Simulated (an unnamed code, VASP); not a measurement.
# One calculation of Hf7SnO16, two programs

```
Sn Hf O
1.0
    -3.55802    3.55802    5.17186
     3.55802   -3.55802    5.17186
     3.55802    3.55802   -5.17186
Sn Hf O
1 7 16
Direct
  0.50000 0.50000 0.50000
  0.00000 0.00000 0.50000
  0.00000 0.50000 0.00000
  0.50000 0.00000 0.00000
  0.00000 0.00000 0.00000
  0.50000 0.50000 0.00000
  0.50000 0.00000 0.50000
  0.00000 0.50000 0.50000
  0.59860 0.34860 0.25000
  0.09860 0.84860 0.25000
  0.09860 0.34860 0.75000
  0.59860 0.84860 0.75000
  0.40140 0.65140 0.25000
  0.90140 0.15140 0.25000
  0.90140 0.65140 0.75000
  0.40140 0.15140 0.75000
  0.15140 0.40140 0.25000
  0.65140 0.90140 0.25000
  0.65140 0.40140 0.75000
  0.15140 0.90140 0.75000
  0.34860 0.09860 0.25000
  0.84860 0.59860 0.25000
  0.84860 0.09860 0.75000
  0.34860 0.59860 0.75000
```

Alike in both runs: task relaxation of the atoms; functional PBE; k mesh 4 × 4 × 4; occupations fermi-dirac, width 0.01 eV; no spin polarisation.

|  | VASP | unnamed code |
| --- | --- | --- |
| version | VASP 6.6.1 | unnamed code |
| potentials or method | VASP PAW PBE potentials, release 64 (Sn_d, Hf_pv, O) | plane-wave PAW, scalar-relativistic |
| plane-wave cutoff (eV) | 520 | 420 |
| valence electrons in the cell | 180 | 292 |

|  | VASP | unnamed code | unnamed code less VASP |
| --- | --- | --- | --- |
| gap on the k mesh at the Fermi level, each at its own relaxed structure (eV) | 4.11 | 4.20 | +0.092 |

VASP's potentials hold 180 valence electrons a cell and the unnamed code's 292, so a difference there can come from the potentials and not from the codes. The unnamed code's warnings: stress scf threshold loose.

Spin-orbit coupling is off throughout.

How long it took:

|  | VASP | unnamed code |
| --- | --- | --- |
| wall time | not given | 15 min |
| run on | 4 cores (one MPI rank each) | 1 thread |
| processor | Intel Xeon Platinum 8259CL (Skylake/Cascade Lake) | AMD EPYC 7571 |
| launch command | `mpirun -np 4 vasp_std > vasp.out` | `dft run input.yaml --threads 1 --pin off --max-ram 3072MiB --backend cpu --events-out ev --progress --plain --runs-dir out` |

Each run was timed once on a host shared with other jobs, which can slow it. The unnamed code's time covers its whole relaxation, of 6 steps. The unnamed code was a development build.
